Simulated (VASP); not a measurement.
# Cr (Pm-3m) in VASP: notebook

The runs below take Cr through single point, with BLYP.

All numbers are computed with VASP 6.6.1; they aren't measurements. Logs are shortened: lines on timing, memory, paths and dates and some standing lists are left out, and cuts for length are marked.

## Step 1: The cell of the first run

Symmetry: Pm-3m, No. 221, cubic system. Conventional cell: a = 2.429 Å, b = 2.429 Å, c = 2.429 Å, α = 90.00°, β = 90.00°, γ = 90.00°. Within 3.2 Å of Cr (site symmetry m-3m) lie 6 Cr at 2.43 Å.

## Step 2: Single point, BLYP (volume scaled by 1.08)

Input file INCAR:

```
  PREC = Accurate
  ENCUT = 520
  EDIFF = 1E-6
  ISMEAR = -1
  SIGMA = 0.1
  LREAL = F
  LASPH = T
  NELM = 100
  ALGO = Normal
  ISIF = 2
  LWAVE = F
  LCHARG = T
  GGA = B5
  ALDAX = 1.0
  AGGAX = 1.0
  AGGAC = 1.0
  ALDAC = 0.0
  LELF = T
  LVHAR = T
  NBANDS = 12
```

Input file KPOINTS:

```
regular mesh
0
Gamma
  15 15 15
```

Input file POSCAR:

```
Cr
1.0
    2.4291174460      0.0000000000      0.0000000000
    0.0000000000      2.4291174460      0.0000000000
    0.0000000000      0.0000000000      2.4291174460
Cr
1
Direct
    0.0000000000      0.0000000000      0.0000000000
```

Potentials or basis: VASP PAW PBE potentials, release 64 (Cr_pv).

On the command line:

```console
$ cat potpaw_PBE.64/Cr_pv/POTCAR > POTCAR
$ mpirun -np 1 vasp_std > vasp.out
```

OUTCAR:

```text
PREC = Accurate
   ENCUT = 520
   EDIFF = 1E-6
   ISMEAR = -1
   LREAL = F
   LASPH = T
   NELM = 100
   ISIF = 2
   GGA = B5

 ion  position               nearest neighbor table
   1  0.000  0.000  0.000-

  LATTYP: Found a simple cubic cell.
 ALAT       =     2.4291174460

  Lattice vectors:

 A1 = (   2.4291174460,   0.0000000000,   0.0000000000)
 A2 = (   0.0000000000,   2.4291174460,   0.0000000000)
 A3 = (   0.0000000000,   0.0000000000,   2.4291174460)

Analysis of symmetry for initial positions (statically):
=====================================================================
 Subroutine PRICEL returns:
 Original cell was already a primitive cell.

 Routine SETGRP: Setting up the symmetry group for a
 simple cubic supercell.

 Subroutine GETGRP returns: Found 48 space group operations
 (whereof 48 operations were pure point group operations)
 out of a pool of 48 trial point group operations.

The static configuration has the point symmetry O_h .

Analysis of symmetry for dynamics (positions and initial velocities):
=====================================================================
 Subroutine PRICEL returns:
 Original cell was already a primitive cell.

 Routine SETGRP: Setting up the symmetry group for a
 simple cubic supercell.

 Subroutine GETGRP returns: Found 48 space group operations
 (whereof 48 operations were pure point group operations)
 out of a pool of 48 trial point group operations.

The dynamic configuration has the point symmetry O_h .

 Subroutine INISYM returns: Found 48 space group operations
 (whereof 48 operations are pure point group operations),
 and found     1 'primitive' translations

----------------------------------------------------------------------------------------

                                     Primitive cell

  volume of cell :      14.3333

  direct lattice vectors                    reciprocal lattice vectors
     2.429117446  0.000000000  0.000000000     0.411672149  0.000000000  0.000000000
     0.000000000  2.429117446  0.000000000     0.000000000  0.411672149  0.000000000
     0.000000000  0.000000000  2.429117446     0.000000000  0.000000000  0.411672149

  length of vectors
     2.429117446  2.429117446  2.429117446     0.411672149  0.411672149  0.411672149

  position of ions in fractional coordinates (direct lattice)
     0.000000000  0.000000000  0.000000000

  ion indices of the primitive-cell ions
   primitive index   ion index
                 1           1

----------------------------------------------------------------------------------------

 KPOINTS: regular mesh

Automatic generation of k-mesh.
 Grid dimensions read from file:
 generate k-points for:   15   15   15

 Generating k-lattice:

  Cartesian coordinates                     Fractional coordinates (reciprocal lattice)
     0.027444810  0.000000000  0.000000000     0.066666667  0.000000000  0.000000000
     0.000000000  0.027444810  0.000000000     0.000000000  0.066666667  0.000000000
     0.000000000  0.000000000  0.027444810     0.000000000  0.000000000  0.066666667

  Length of vectors
     0.027444810  0.027444810  0.027444810

  Shift w.r.t. Gamma in fractional coordinates (k-lattice)
     0.000000000  0.000000000  0.000000000

 Subroutine IBZKPT returns following result:
 ===========================================

 Found    120 irreducible k-points:

 Following reciprocal coordinates:
            Coordinates               Weight
  0.000000  0.000000  0.000000      1.000000
  0.066667  0.000000  0.000000      6.000000
  0.133333  0.000000  0.000000      6.000000
  0.200000  0.000000  0.000000      6.000000
  0.266667  0.000000  0.000000      6.000000
  0.333333  0.000000  0.000000      6.000000
[... 16 lines left out ...]
  0.266667  0.200000  0.000000     24.000000
  0.333333  0.200000  0.000000     24.000000
 [... further k-points ...]
   k-points           NKPTS =    120   k-points in BZ     NKDIM =    120   number of bands    NBANDS=     12
   number of dos      NEDOS =    301   number of ions     NIONS =      1
   total plane-waves  NPLWV =   5832
   dimension x,y,z NGX =    18 NGY =   18 NGZ =   18
   dimension x,y,z NGXF=    36 NGYF=   36 NGZF=   36
   ions per type =               1
   NGX,Y,Z   is equivalent  to a cutoff of  12.32, 12.32, 12.32 a.u.
   NGXF,Y,Z  is equivalent  to a cutoff of  24.64, 24.64, 24.64 a.u.
 SYSTEM =  unknown system
   PREC   = accura    normal or accurate (medium, high low for compatibility)
   ISTART =      0    job   : 0-new  1-cont  2-samecut
   ICHARG =      2    charge: 1-file 2-atom 10-const
   ISPIN  =      1    spin polarized calculation?
   LNONCOLLINEAR =      F non collinear calculations
   LSORBIT =      F    spin-orbit coupling
   LASPH  =      T    aspherical Exc in radial PAW
   ENCUT  =  520.0 eV  38.22 Ry    6.18 a.u.   4.52  4.52  4.52*2*pi/ulx,y,z
   NELM   =    100;   NELMIN=  2; NELMDL= -5     # of ELM steps
   EDIFF  = 0.1E-05   stopping-criterion for ELM
   LREAL  =      F    real-space projection
   EDIFFG = 0.1E-04   stopping-criterion for IOM
   NSW    =      0    number of steps for IOM
   IBRION =     -1    ionic relax: 0-MD 1-quasi-New 2-CG
   NFREE  =      0    steps in history (QN), initial steepest desc. (CG)
   ISIF   =      2    stress and relaxation
   ISYM   =      2    0-nonsym 1-usesym 2-fastsym
   POTIM  = 0.5000    time-step for ionic-motion
   TEBEG  =    0.0;   TEEND  =   0.0 temperature during run
   PSTRESS=    0.0 pullay stress
   NELECT =      12.0000    total number of electrons
   NUPDOWN=      -1.0000    fix difference up-down
   EMIN   =  10.00;   EMAX   =-10.00  energy-range for DOS
   EFERMI =   0.00;   METHOD = LEGACY
   ISMEAR =    -1;   SIGMA  =   0.10  broadening in eV -4-tet -1-fermi 0-gaus
   EFERMI_NEDOS =   21; number of points for ismear=-14 and -15
   IALGO  =     38    algorithm
   IMIX   =      4    mixing-type and parameters
     AMIX     =   0.40;   BMIX     =  1.00
     AMIX_MAG =   1.60;   BMIX_MAG =  1.00
  volume/ion in A,a.u.               =      14.33        96.73
  Fermi-wavevector in a.u.,A,eV,Ry     =   1.542955  2.915763 32.391549  2.380712
  Thomas-Fermi vector in A             =   2.648687
   LORBIT       =      0    0 simple, 1 ext, 2 COOP (PROOUT), +10 PAW based schemes
   GGA     = B5    functional components
   LHFCALC =     F    Hartree Fock is set to
   AEXX    =    0.0000 exact exchange contribution
   IVDW    =     0    specifies the selected vdW correction
   LEPSILON=     F    determine dielectric tensor
   LRPA    =     F    only Hartree local field effects (RPA)
 non-spin polarized calculation
  energy-cutoff  :      520.00
  volume of cell :       14.33
 maximum number of plane-waves:       397
 NGX is ok and might be reduce to    18
   NGX =  9   NGY =  9   NGZ =  9

 number of electron      11.9999981 magnetization

 Free energy of the ion-electron system (eV)
  ---------------------------------------------------
  ext. energy  EPLUGINS =         0.00000000
  ---------------------------------------------------
  free energy    TOTEN  =        -7.47117342 eV

  energy without entropy =       -7.41806692  energy(sigma->0) =       -7.44462017

 E-fermi :   8.6845     XC(G=0): -11.7563

 val. band max:        8.6839375022   @ k =   0.3333   0.2667   0.2000
 cond. band min:       8.6897121077   @ k =   0.4000   0.2667   0.1333
 fundamental gap:      0.0057746055
 Fermi energy:         8.6844803201

 k-point     1 :       0.0000    0.0000    0.0000
  band No.  band energies     occupation
      1     -33.7917      2.00000
      2     -33.7917      2.00000
      3     -33.7917      2.00000
      4       1.9887      2.00000
      5       5.9189      2.00000
      6       5.9189      2.00000
      7      10.8236      0.00000
      8      10.8236      0.00000
      9      10.8236      0.00000
     10      15.8106      0.00000
     11      27.0657      0.00000
     12      27.0657      0.00000

 k-point     2 :       0.0667    0.0000    0.0000
  band No.  band energies     occupation
      1     -33.8248      2.00000
      2     -33.7889      2.00000
      3     -33.7889      2.00000
      4       2.1185      2.00000
      5       5.9448      2.00000
      6       6.0054      2.00000
      7      10.7415      0.00000
      8      10.7416      0.00000
      9      10.8300      0.00000
     10      15.8106      0.00000
     11      25.8278      0.00000
     12      27.2600      0.00000

 k-point     3 :       0.1333    0.0000    0.0000
  band No.  band energies     occupation
      1     -33.9182      2.00000
      2     -33.7809      2.00000
      3     -33.7809      2.00000
      4       2.4949      2.00000
      5       6.0189      2.00000
      6       6.2568      2.00000
      7      10.5161      0.00000
      8      10.5161      0.00000
      9      10.8479      0.00000
     10      15.8105      0.00000
     11      23.5860      0.00000
     12      27.8229      0.00000

 k-point     4 :       0.2000    0.0000    0.0000
  band No.  band energies     occupation
      1     -34.0541      2.00000
      2     -33.7692      2.00000
      3     -33.7692      2.00000
      4       3.0805      2.00000
      5       6.1301      2.00000
      6       6.6474      2.00000
      7      10.1996      0.00000
      8      10.1997      0.00000
      9      10.8744      0.00000
     10      15.8106      0.00000
     11      21.2900      0.00000
     12      28.7034      0.00000

 k-point     5 :       0.2667    0.0000    0.0000
  band No.  band energies     occupation
      1     -34.2082      2.00000
      2     -33.7557      2.00000
      3     -33.7557      2.00000
      4       3.8139      2.00000
      5       6.2610      2.00000
      6       7.1293      2.00000
      7       9.8562      0.00002
      8       9.8563      0.00002
      9      10.9050      0.00000
     10      15.8106      0.00000
     11      19.1673      0.00000
     12      29.8388      0.00000

 k-point     6 :       0.3333    0.0000    0.0000
  band No.  band energies     occupation
      1     -34.3535      2.00000
      2     -33.7428      2.00000
      3     -33.7428      2.00000
      4       4.6053      2.00000
      5       6.3896      2.00000
      6       7.6300      1.99995
      7       9.5452      0.00037
      8       9.5452      0.00037
      9      10.9344      0.00000
     10      15.8105      0.00000
     11      17.3329      0.00000
     12      29.7462      0.00000

 k-point     7 :       0.4000    0.0000    0.0000
  band No.  band energies     occupation
      1     -34.4657      2.00000
      2     -33.7327      2.00000
      3     -33.7327      2.00000
      4       5.3202      2.00000
      5       6.4926      2.00000
      6       8.0558      1.99628
      7       9.3125      0.00374
      8       9.3126      0.00374
      9      10.9574      0.00000
     10      15.8106      0.00000
     11      15.9185      0.00000
     12      29.3406      0.00000

 k-point     8 :       0.4667    0.0000    0.0000
  band No.  band energies     occupation
      1     -34.5267      2.00000
      2     -33.7272      2.00000
      3     -33.7272      2.00000
      4       5.7668      2.00000
      5       6.5499      2.00000
      6       8.3066      1.95533
      7       9.1887      0.01284
      8       9.1887      0.01284
      9      10.9701      0.00000
     10      15.1163      0.00000
     11      15.8105      0.00000
     12      29.1168      0.00000
[... 166 lines left out ...]
 k-point    20 :       0.4000    0.1333    0.0000
  band No.  band energies     occupation
      1     -34.4494      2.00000
      2     -33.8531      2.00000
      3     -33.7225      2.00000
      4       5.6720      2.00000
      5       6.7765      2.00000
      6       7.5168      1.99998
      7       9.3658      0.00220
      8       9.9805      0.00000
      9      10.6915      0.00000
     10      15.8105      0.00000
     11      16.1220      0.00000
     12      27.2049      0.00000

 k-point    21 :       0.4667    0.1333    0.0000
  band No.  band energies     occupation
      1     -34.5098      2.00000
      2     -33.8470      2.00000
      3     -33.7170      2.00000
      4       6.1571      2.00000
      5       6.9111      2.00000
      6       7.2530      2.00000
      7       9.2445      0.00737
      8      10.4103      0.00000
      9      10.7071      0.00000
     10      15.1495      0.00000
     11      15.8106      0.00000
     12      27.7250      0.00000

 k-point    22 :       0.2000    0.2000    0.0000
  band No.  band energies     occupation
      1     -34.0370      2.00000
      2     -34.0169      2.00000
      3     -33.7472      2.00000
      4       4.0619      2.00000
      5       6.5528      2.00000
      6       7.1772      2.00000
      7       9.6039      0.00020
      8      10.2050      0.00000
      9      10.3564      0.00000
     10      15.8105      0.00000
     11      21.7005      0.00000
     12      23.1580      0.00000

 k-point    23 :       0.2667    0.2000    0.0000
  band No.  band energies     occupation
      1     -34.1789      2.00000
      2     -34.0099      2.00000
      3     -33.7339      2.00000
      4       4.6755      2.00000
      5       6.6880      2.00000
      6       7.5950      1.99996
      7       9.4531      0.00092
      8       9.9363      0.00001
      9      10.3441      0.00000
     10      15.8106      0.00000
     11      19.9491      0.00000
     12      23.4934      0.00000

 k-point    24 :       0.3333    0.2000    0.0000
  band No.  band energies     occupation
      1     -34.3214      2.00000
      2     -33.9947      2.00000
      3     -33.7213      2.00000
      4       5.3024      2.00000
      5       6.7718      2.00000
      6       7.8099      1.99968
      7       9.6455      0.00013
      8       9.7358      0.00005
      9      10.3814      0.00000
     10      15.8106      0.00000
     11      18.0213      0.00000
     12      24.3304      0.00000

 [... further k-points ...]
[... 5 lines left out ...]
  --------------------------------------------------------------------------------------
  -------------------------------------------------------------------------------------
  Total       -0.9642036     -0.9642036     -0.9642036     -0.0000000     -0.0000000      0.0000000
  in kB     -107.7789141   -107.7789141   -107.7789141     -0.0000000     -0.0000000      0.0000000
  external PRESSURE =    -107.7789141 kB  Pullay stress =       0.0000000 kB

 VOLUME and BASIS-vectors are now :
 -----------------------------------------------------------------------------
  energy-cutoff  :      520.00
  volume of cell :       14.33
      direct lattice vectors                 reciprocal lattice vectors
     2.429117446  0.000000000  0.000000000     0.411672149  0.000000000  0.000000000
     0.000000000  2.429117446  0.000000000     0.000000000  0.411672149  0.000000000
     0.000000000  0.000000000  2.429117446     0.000000000  0.000000000  0.411672149

 POSITION                                       TOTAL-FORCE (eV/Angst)
 -----------------------------------------------------------------------------------
      0.00000      0.00000      0.00000         0.000000      0.000000      0.000000
 -----------------------------------------------------------------------------------
    total drift:                                0.000000      0.000000      0.000000

  FREE ENERGIE OF THE ION-ELECTRON SYSTEM (eV)
  ---------------------------------------------------
  free  energy   TOTEN  =        -7.4711734203 eV

  energy  without entropy=       -7.4180669245  energy(sigma->0) =       -7.44462017
```

Run time: 7.5 s. Hardware: 1 thread of Intel Xeon 6975P-C (Granite Rapids), shared host; peak memory 0.13 GiB.

Results:

```yaml
Free_energy: -7.4712 eV
Pressure: -10.8 GPa
Band_gap_on_the_k_mesh: zero (band 6 reaches 9.59 eV, above the bottom of band 7 at 8.13 eV)
```

Caveat: the PAW data sets were made with another functional, which shifts forces and pressure a little; the run has no spin polarisation. Spin polarisation is off, so any magnetic state and its effect on volume and gap are missing.

(Continued in part 2 of 2.)
